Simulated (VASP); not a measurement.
# SrTiO3 (Pm-3m) in VASP: G0W0 quasiparticle levels with PBE

Aim: the G0W0 quasiparticle levels of SrTiO3 with PBE.

All numbers are computed with VASP 6.6.1; they aren't measurements. Logs are shortened: lines on timing, memory, paths and dates and some standing lists are left out, and cuts for length are marked.

## 1. The cell of the first run

The structure is cubic, space group Pm-3m (No. 221). Conventional cell: a = 3.905 Å, b = 3.905 Å, c = 3.905 Å, α = 90.00°, β = 90.00°, γ = 90.00°. Within 3.6 Å of Sr (site symmetry m-3m) lie 12 O at 2.76 Å and 8 Ti at 3.38 Å. Within 2.6 Å of Ti (site symmetry m-3m) lie 6 O at 1.95 Å. Within 2.6 Å of O (site symmetry 4/mmm) lie 2 Ti at 1.95 Å.

## 2. G0W0 quasiparticle levels, PBE

Contents of POSCAR:

```
SrTiO3
1.0
    3.9050000000      0.0000000000      0.0000000000
    0.0000000000      3.9050000000      0.0000000000
    0.0000000000      0.0000000000      3.9050000000
Sr Ti O
1 1 3
Direct
    0.0000000000      0.0000000000      0.0000000000
    0.5000000000      0.5000000000      0.5000000000
    0.5000000000      0.5000000000      0.0000000000
    0.5000000000      0.0000000000      0.5000000000
    0.0000000000      0.5000000000      0.5000000000
```

Contents of INCAR.step1:

```
PREC     = Accurate       # precision mode
ENCUT    = 500            # plane-wave cutoff, eV
EDIFF    = 1E-8           # SCF threshold, eV
ISMEAR   = 0              # smearing method
SIGMA    = 0.01           # smearing width, eV
LREAL    = False          # projectors in reciprocal space
LASPH    = True           # aspherical terms in the spheres
NELM     = 60             # most SCF steps
ALGO     = Normal         # electronic algorithm
LWAVE    = True           # write WAVECAR
LCHARG   = False          # write CHGCAR
GGA      = PE             # functional
```

Contents of INCAR.step2:

```
PREC     = Accurate       # precision mode
ENCUT    = 500            # plane-wave cutoff, eV
EDIFF    = 1E-8           # SCF threshold, eV
ISMEAR   = 0              # smearing method
SIGMA    = 0.01           # smearing width, eV
LREAL    = False          # projectors in reciprocal space
LASPH    = True           # aspherical terms in the spheres
NELM     = 1              # most SCF steps
ALGO     = Exact          # electronic algorithm
LWAVE    = True           # write WAVECAR
LCHARG   = False          # write CHGCAR
GGA      = PE             # functional
NBANDS   = 300            # bands
LOPTICS  = True           # frequency-dependent dielectric function
ISTART   = 1
```

Contents of INCAR.step3:

```
PREC     = Accurate       # precision mode
ENCUT    = 500            # plane-wave cutoff, eV
EDIFF    = 1E-8           # SCF threshold, eV
ISMEAR   = 0              # smearing method
SIGMA    = 0.01           # smearing width, eV
LREAL    = False          # projectors in reciprocal space
LASPH    = True           # aspherical terms in the spheres
ALGO     = EVGW0          # electronic algorithm
LWAVE    = False          # write WAVECAR
LCHARG   = False          # write CHGCAR
GGA      = PE             # functional
NELMGW   = 1            
NBANDS   = 300            # bands
ENCUTGW  = 113.3          # cutoff of the response function
NOMEGA   = 96             # frequency points
PRECFOCK = Fast         
ISTART   = 1            
NBANDSGW = 28           
OMEGAMAX = 20
```

Contents of KPOINTS:

```
Automatic mesh
0
Gamma
  3 3 3
```

Potentials or basis: VASP PAW PBE potentials, release 64 (Sr_sv_GW, Ti_sv_GW, O_GW).

Launch:

```console
> cat potpaw_PBE.64/Sr_sv_GW/POTCAR potpaw_PBE.64/Ti_sv_GW/POTCAR potpaw_PBE.64/O_GW/POTCAR > POTCAR
> cp INCAR.step1 INCAR
> mpirun -np 1 vasp_std > vasp.out
> cp INCAR.step2 INCAR
> mpirun -np 1 vasp_std > vasp.out
> cp INCAR.step3 INCAR
> mpirun -np 1 vasp_std > vasp.out
```

OUTCAR:

```text
PREC = Accurate
   ENCUT = 500
   EDIFF = 1E-8
   ISMEAR = 0
   LREAL = False
   LASPH = True
   GGA = PE
   NELMGW = 1
   ENCUTGW = 113.3
   PRECFOCK = Fast
   ISTART = 1

 ion  position               nearest neighbor table
   1  0.000  0.000  0.000-   3 2.76   4 2.76   5 2.76   4 2.76   5 2.76   3 2.76   5 2.76   5 2.76
                             3 2.76   4 2.76   4 2.76   3 2.76
   2  0.500  0.500  0.500-   3 1.95   4 1.95   5 1.95   3 1.95   4 1.95   5 1.95
   3  0.500  0.500  0.000-   2 1.95   2 1.95   1 2.76   1 2.76   1 2.76   1 2.76
   4  0.500  0.000  0.500-   2 1.95   2 1.95   1 2.76   1 2.76   1 2.76   1 2.76
   5  0.000  0.500  0.500-   2 1.95   2 1.95   1 2.76   1 2.76   1 2.76   1 2.76

  LATTYP: Found a simple cubic cell.
 ALAT       =     3.9050000000

  Lattice vectors:

 A1 = (   3.9050000000,   0.0000000000,   0.0000000000)
 A2 = (   0.0000000000,   3.9050000000,   0.0000000000)
 A3 = (   0.0000000000,   0.0000000000,   3.9050000000)

Analysis of symmetry for initial positions (statically):
=====================================================================
 Subroutine PRICEL returns:
 Original cell was already a primitive cell.

 Routine SETGRP: Setting up the symmetry group for a
 simple cubic supercell.

 Subroutine GETGRP returns: Found 48 space group operations
 (whereof 48 operations were pure point group operations)
 out of a pool of 48 trial point group operations.

The static configuration has the point symmetry O_h .

Analysis of symmetry for dynamics (positions and initial velocities):
=====================================================================
 Subroutine PRICEL returns:
 Original cell was already a primitive cell.

 Routine SETGRP: Setting up the symmetry group for a
 simple cubic supercell.

 Subroutine GETGRP returns: Found 48 space group operations
 (whereof 48 operations were pure point group operations)
 out of a pool of 48 trial point group operations.

The dynamic configuration has the point symmetry O_h .

 Subroutine INISYM returns: Found 48 space group operations
 (whereof 48 operations are pure point group operations),
 and found     1 'primitive' translations

----------------------------------------------------------------------------------------

                                     Primitive cell

  volume of cell :      59.5474

  direct lattice vectors                    reciprocal lattice vectors
[... 44 lines left out ...]
 ===========================================

 Found      4 irreducible k-points:

 Following reciprocal coordinates:
            Coordinates               Weight
  0.000000  0.000000  0.000000      1.000000
  0.333333  0.000000  0.000000      6.000000
  0.333333  0.333333  0.000000     12.000000
  0.333333  0.333333  0.333333      8.000000
   k-points           NKPTS =      4   k-points in BZ     NKDIM =     27   number of bands    NBANDS=    300
   number of dos      NEDOS =    301   number of ions     NIONS =      5
   total plane-waves  NPLWV =  21952
   dimension x,y,z NGX =    28 NGY =   28 NGZ =   28
   dimension x,y,z NGXF=    56 NGYF=   56 NGZF=   56
   ions per type =               1   1   3
   NGX,Y,Z   is equivalent  to a cutoff of  11.92, 11.92, 11.92 a.u.
   NGXF,Y,Z  is equivalent  to a cutoff of  23.84, 23.84, 23.84 a.u.
 SYSTEM =  unknown system
   PREC   = accura    normal or accurate (medium, high low for compatibility)
   ISTART =      1    job   : 0-new  1-cont  2-samecut
   ICHARG =      0    charge: 1-file 2-atom 10-const
   ISPIN  =      1    spin polarized calculation?
   LNONCOLLINEAR =      F non collinear calculations
   LSORBIT =      F    spin-orbit coupling
   LASPH  =      T    aspherical Exc in radial PAW
   ENCUT  =  500.0 eV  36.75 Ry    6.06 a.u.   7.12  7.12  7.12*2*pi/ulx,y,z
   NELM   =     60;   NELMIN=  2; NELMDL=  0     # of ELM steps
   EDIFF  = 0.1E-07   stopping-criterion for ELM
   LREAL  =      F    real-space projection
   EDIFFG = 0.1E-06   stopping-criterion for IOM
   NSW    =      0    number of steps for IOM
   IBRION =     -1    ionic relax: 0-MD 1-quasi-New 2-CG
   NFREE  =      0    steps in history (QN), initial steepest desc. (CG)
   ISIF   =      0    stress and relaxation
   ISYM   =      3    0-nonsym 1-usesym 2-fastsym
   POTIM  = 0.5000    time-step for ionic-motion
   TEBEG  =    0.0;   TEEND  =   0.0 temperature during run
   PSTRESS=    0.0 pullay stress
   NELECT =      40.0000    total number of electrons
   NUPDOWN=      -1.0000    fix difference up-down
   EMIN   =  10.00;   EMAX   =-10.00  energy-range for DOS
   EFERMI =   0.00;   METHOD = LEGACY
   ISMEAR =     0;   SIGMA  =   0.01  broadening in eV -4-tet -1-fermi 0-gaus
   EFERMI_NEDOS =   21; number of points for ismear=-14 and -15
   IALGO  =     38    algorithm
   IMIX   =      4    mixing-type and parameters
     AMIX     =   0.40;   BMIX     =  1.00
     AMIX_MAG =   1.60;   BMIX_MAG =  1.00
  volume/ion in A,a.u.               =      11.91        80.37
  Fermi-wavevector in a.u.,A,eV,Ry     =   1.433751  2.709397 27.968714  2.055642
  Thomas-Fermi vector in A             =   2.553235
   LORBIT       =      0    0 simple, 1 ext, 2 COOP (PROOUT), +10 PAW based schemes
   GGA     = PE    functional components
   LHFCALC =     T    Hartree Fock is set to
   PRECFOCK=fast      Normal, Fast or Accurate (Low or Medium for compatibility)
   ENCUT4O =  -1.0   cutoff for four orbital integrals eV
   NKREDX  =     1    reduce k-point grid by
   NKREDY  =     1    reduce k-point grid by
   NKREDZ  =     1    reduce k-point grid by
   AEXX    =    1.0000 exact exchange contribution
   HFSCREEN=    0.0000 screening length (either q_TF or 0.3 A-1)
   HFSCREENC=   0.0000 screening length for correlation (either q_TF or 0.3 A-1)
   ENCUTFOCK=  -1.0 apply spherical cutoff to Coloumb kernel
   IVDW    =     0    specifies the selected vdW correction
   LEPSILON=     F    determine dielectric tensor
   LRPA    =     F    only Hartree local field effects (RPA)
   LRPAFORCE           =     F    calculate RPA forces
   ENCUTGW             = 113.3    cutoff for response function in eV
   ENCUTGWSOFT         =  90.6    soft cutoff for Coulomb kernel in GW response function in eV
   ENCUTLF             =  -1.0    cutoff for local field effects
   NELMGW              =     1    number of iterations in solving QP/BSE equation
   NELMHF              =     1    number of iterations in the inner HF iteration
   NKREDLFX            =     1    NKREDLFY  =   1   NKREDLFZ  =   1
 non-spin polarized calculation
 Gauss-broadening in eV      SIGMA  =   0.01
  energy-cutoff  :      500.00
  volume of cell :       59.55
 maximum number of plane-waves:      1514
  NGX = 16; NGY = 16; NGZ = 16
   NGX = 15   NGY = 15   NGZ = 15
 maximum number of plane-waves:       171
 NGX is ok and might be reduce to    14

 QP shifts <psi_nk| G(iteration)W_0 |psi_nk>: iteration 1
 for sc-GW calculations column KS-energies equals QP-energies in previous step
 and V_xc(KS)=  KS-energies - (<T + V_ion + V_H > + <T+V_H+V_ion>^1  + <V_x>^1)

 k-point   1 :       0.0000    0.0000    0.0000
  band No.  KS-energies  QP-energies   sigma(KS)   V_xc(KS)     V^pw_x(r,r')   Z            occupation Imag(sigma)

      1     -51.4755     -52.7823     -27.2990     -24.9632     -41.7021       0.5594       2.0000       0.9287
      2     -27.7293     -28.5858     -25.5300     -24.1124     -34.6456       0.6042       2.0000       0.5248
      3     -27.7293     -28.5858     -25.5300     -24.1124     -34.6456       0.6042       2.0000       0.5248
      4     -27.7293     -28.5858     -25.5300     -24.1124     -34.6456       0.6042       2.0000       0.5248
      5     -27.6949     -28.9337     -19.3669     -17.4469     -28.9751       0.6452       2.0000       0.6020
      6     -12.3889     -13.2383     -20.5723     -19.0622     -30.6863       0.5625       2.0000       0.7994
[... 116 lines left out ...]
     27      12.9571      13.9723     -13.1173     -14.4622      -7.9164       0.7548       0.0000      -0.1149
     28      12.9571      13.9723     -13.1173     -14.4622      -7.9164       0.7548       0.0000      -0.1149
```

OUTCAR.step2:

```text
PREC = Accurate
   ENCUT = 500
   EDIFF = 1E-8
   ISMEAR = 0
   LREAL = False
[... 685 lines left out ...]
     0.00000     8.18127     8.18127     8.18127    -0.00000    -0.00000    -0.00000
     2.53030     6.17051     6.17051     6.17051    -0.00000    -0.00000    -0.00000
     5.06060    -3.28590    -3.28590    -3.28590     0.00000     0.00000     0.00000
     7.59090     0.88225     0.88225     0.88225     0.00000     0.00000    -0.00000
    10.12120    -0.18643    -0.18643    -0.18643    -0.00000    -0.00000     0.00000
    12.65151     0.05548     0.05548     0.05548    -0.00000    -0.00000     0.00000
[... 92 lines left out ...]
   247.96951     0.98538     0.98538     0.98538     0.00000    -0.00000    -0.00000
   250.49981     0.98569     0.98569     0.98569     0.00000    -0.00000    -0.00000
```

Run time: 2.8 min. Hardware: 1 thread of Intel Xeon 6975P-C (Granite Rapids), shared host; peak memory 0.46 GiB.

What came out:

```
Quasiparticle gap                                   : 3.59 eV
Least direct quasiparticle gap                      : 3.60 eV
Band gap of the starting levels on the mesh         : 2.12 eV
Least direct gap of the starting levels on the mesh : 2.15 eV
```

Caveat: the k points lie up to 0.54 Å⁻¹ apart; bands, screening cutoff and mesh are small and nothing is extrapolated, so the quasiparticle values aren't converged.
